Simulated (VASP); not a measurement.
# Ge (Fd-3m) in VASP: further runs, part 2 of 2

VASP 6.6.1. The steps go on from the part before.

### 3 Single point, r2SCAN

This run uses another cell than the first one, of 22.83 Å³/atom, 0.868 times its volume.

POSCAR reads:

```
Ge
1.0
    0.0000000000      2.8367729578      2.8367729578
    2.8367729578      0.0000000000      2.8367729578
    2.8367729578      2.8367729578      0.0000000000
Ge
2
Direct
    0.0000000000      0.0000000000      0.0000000000
    0.2500000000      0.2500000000      0.2500000000
```

INCAR.step1 reads:

```
SYSTEM = Ge
ALGO     = Normal         ! electronic algorithm
EDIFF    = 1E-4           ! SCF threshold, eV
ENCUT    = 520            ! plane-wave cutoff, eV
GGA      = PE             ! functional
ISMEAR   = 0              ! smearing method
LASPH    = .TRUE.         ! aspherical terms in the spheres
LCHARG   = .FALSE.        ! write CHGCAR
LREAL    = .FALSE.        ! projectors in reciprocal space
LWAVE    = .TRUE.         ! write WAVECAR
NBANDS   = 21             ! bands
NELM     = 60             ! most SCF steps
PREC     = Accurate       ! precision mode
SIGMA    = 0.02           ! smearing width, eV
```

INCAR.step2 reads:

```
SYSTEM = Ge
ALGO     = Normal         ! electronic algorithm
EDIFF    = 1E-6           ! SCF threshold, eV
ENCUT    = 520            ! plane-wave cutoff, eV
ISIF     = 2              ! what is computed and relaxed
ISMEAR   = 0              ! smearing method
ISTART   = 1            
LASPH    = .TRUE.         ! aspherical terms in the spheres
LCHARG   = .TRUE.         ! write CHGCAR
LELF     = .TRUE.         ! ELF
LMIXTAU  = .TRUE.       
LREAL    = .FALSE.        ! projectors in reciprocal space
LVHAR    = .TRUE.       
LWAVE    = .FALSE.        ! write WAVECAR
METAGGA  = R2SCAN         ! meta-GGA
NBANDS   = 21             ! bands
NELM     = 60             ! most SCF steps
PREC     = Accurate       ! precision mode
SIGMA    = 0.02           ! smearing width, eV
```

KPOINTS reads:

```
k-points
0
G
  12 12 12
  0 0 0
```

Potentials or basis: VASP PAW PBE potentials, release 64 (Ge_d).

Command:

```sh
$ cat potpaw_PBE.64/Ge_d/POTCAR > POTCAR
$ cp INCAR.step1 INCAR
$ mpirun -np 1 vasp_std > vasp.out
$ cp INCAR.step2 INCAR
$ mpirun -np 1 vasp_std > vasp.out
```

OUTCAR:

```text
SYSTEM = Ge
   EDIFF = 1E-6
   ENCUT = 520
   ISIF = 2
   ISMEAR = 0
   ISTART = 1
   LASPH = .TRUE.
   LREAL = .FALSE.
   METAGGA = R2SCAN
   NELM = 60
   PREC = Accurate

 ion  position               nearest neighbor table
   1  0.000  0.000  0.000-   2 2.46   2 2.46   2 2.46   2 2.46
   2  0.250  0.250  0.250-   1 2.46   1 2.46   1 2.46   1 2.46

  LATTYP: Found a face centered cubic cell.
 ALAT       =     5.6735459156

  Lattice vectors:

 A1 = (   0.0000000000,   2.8367729578,   2.8367729578)
 A2 = (   2.8367729578,   0.0000000000,   2.8367729578)
 A3 = (   2.8367729578,   2.8367729578,   0.0000000000)

Analysis of symmetry for initial positions (statically):
=====================================================================
 Subroutine PRICEL returns:
 Original cell was already a primitive cell.

 Routine SETGRP: Setting up the symmetry group for a
 face centered cubic supercell.

 Subroutine GETGRP returns: Found 48 space group operations
 (whereof 24 operations were pure point group operations)
 out of a pool of 48 trial point group operations.

The static configuration has the point symmetry T_d .
 The point group associated with its full space group is O_h .

Analysis of symmetry for dynamics (positions and initial velocities):
=====================================================================
 Subroutine PRICEL returns:
 Original cell was already a primitive cell.

 Routine SETGRP: Setting up the symmetry group for a
 face centered cubic supercell.

 Subroutine GETGRP returns: Found 48 space group operations
 (whereof 24 operations were pure point group operations)
 out of a pool of 48 trial point group operations.

The dynamic configuration has the point symmetry T_d .
 The point group associated with its full space group is O_h .

 Subroutine INISYM returns: Found 48 space group operations
[... 110 lines left out ...]
   EMIN   =  10.00;   EMAX   =-10.00  energy-range for DOS
   EFERMI =   0.00;   METHOD = LEGACY
   ISMEAR =     0;   SIGMA  =   0.02  broadening in eV -4-tet -1-fermi 0-gaus
   EFERMI_NEDOS =   21; number of points for ismear=-14 and -15
   IALGO  =     38    algorithm
   IMIX   =      4    mixing-type and parameters
     AMIX     =   0.40;   BMIX     =  1.00
     AMIX_MAG =   1.60;   BMIX_MAG =  1.00
  volume/ion in A,a.u.               =      22.83       154.05
  Fermi-wavevector in a.u.,A,eV,Ry     =   1.390890  2.628402 26.321508  1.934576
  Thomas-Fermi vector in A             =   2.514782
   LORBIT       =      0    0 simple, 1 ext, 2 COOP (PROOUT), +10 PAW based schemes
   METAGGA = R2SCAN    functional components
   LHFCALC =     F    Hartree Fock is set to
   AEXX    =    0.0000 exact exchange contribution
   IVDW    =     0    specifies the selected vdW correction
   LEPSILON=     F    determine dielectric tensor
   LRPA    =     F    only Hartree local field effects (RPA)
 non-spin polarized calculation
 Gauss-broadening in eV      SIGMA  =   0.02
  energy-cutoff  :      520.00
  volume of cell :       45.66
 maximum number of plane-waves:      1248
 NGX is ok and might be reduce to    30
   NGX = 15   NGY = 15   NGZ = 15

 number of electron      28.0000015 magnetization

 Free energy of the ion-electron system (eV)
  ---------------------------------------------------
  ext. energy  EPLUGINS =         0.00000000
  ---------------------------------------------------
  free energy    TOTEN  =       -27.74437931 eV

  energy without entropy =      -27.74437931  energy(sigma->0) =      -27.74437931

 E-fermi :   4.9187     XC(G=0): -10.7761

 val. band max:        4.7192139139   @ k =   0.0000   0.0000   0.0000
 cond. band min:       5.0424714973   @ k =   0.0000   0.0000   0.0000
 fundamental gap:      0.3232575834
 Fermi energy:         4.9187061550

 k-point     1 :       0.0000    0.0000    0.0000
  band No.  band energies     occupation
      1     -20.7636      2.00000
      2     -20.7636      2.00000
      3     -20.7635      2.00000
      4     -20.7248      2.00000
      5     -20.7248      2.00000
      6     -20.5118      2.00000
[... 565 lines left out ...]
     20      14.9210      0.00000
     21      15.7088      0.00000

 [... further k-points ...]

------------------------ aborting loop because EDIFF is reached ----------------------------------------

  FORCE on cell =-STRESS in cart. coord.  units (eV):
  Direction    XX          YY          ZZ          XY          YZ          ZX
  --------------------------------------------------------------------------------------
  -------------------------------------------------------------------------------------
  Total        0.0307610      0.0307610      0.0307610     -0.0000000     -0.0000000      0.0000000
  in kB        1.0794605      1.0794605      1.0794605     -0.0000000     -0.0000000      0.0000000
  external PRESSURE =       1.0794605 kB  Pullay stress =       0.0000000 kB

 VOLUME and BASIS-vectors are now :
 -----------------------------------------------------------------------------
  energy-cutoff  :      520.00
  volume of cell :       45.66
      direct lattice vectors                 reciprocal lattice vectors
     0.000000000  2.836772958  2.836772958    -0.176256615  0.176256615  0.176256615
     2.836772958  0.000000000  2.836772958     0.176256615 -0.176256615  0.176256615
     2.836772958  2.836772958  0.000000000     0.176256615  0.176256615 -0.176256615

 POSITION                                       TOTAL-FORCE (eV/Angst)
 -----------------------------------------------------------------------------------
      0.00000      0.00000      0.00000         0.000000      0.000000      0.000000
      1.41839      1.41839      1.41839        -0.000000     -0.000000     -0.000000
 -----------------------------------------------------------------------------------
    total drift:                                0.000000      0.000000      0.000000

  FREE ENERGIE OF THE ION-ELECTRON SYSTEM (eV)
  ---------------------------------------------------
  free  energy   TOTEN  =       -27.7443793085 eV

  energy  without entropy=      -27.7443793085  energy(sigma->0) =      -27.74437931
```

OUTCAR.step1:

```text
SYSTEM = Ge
   EDIFF = 1E-4
   ENCUT = 520
   GGA = PE
   ISMEAR = 0
   LASPH = .TRUE.
   LREAL = .FALSE.
[... 799 lines left out ...]
      0.00000      0.00000      0.00000        -0.000000     -0.000000     -0.000000
      1.41839      1.41839      1.41839         0.000000      0.000000      0.000000
 -----------------------------------------------------------------------------------
    total drift:                                0.000000     -0.000000      0.000000

  FREE ENERGIE OF THE ION-ELECTRON SYSTEM (eV)
  ---------------------------------------------------
  free  energy   TOTEN  =        -9.0167087037 eV

  energy  without entropy=       -9.0166908310  energy(sigma->0) =       -9.01669977
```

Run time: 3.2 min. Hardware: 1 thread of Intel Xeon 6975P-C, shared host; peak memory 0.2 GiB.

Results:

```
Free energy            : -27.7444 eV
Pressure               : 0.1 GPa
Band gap on the k mesh : 0.32 eV, direct
```

Caveat: the PAW data sets were made with another functional, which shifts forces and pressure a little. A k mesh can miss the band edges.
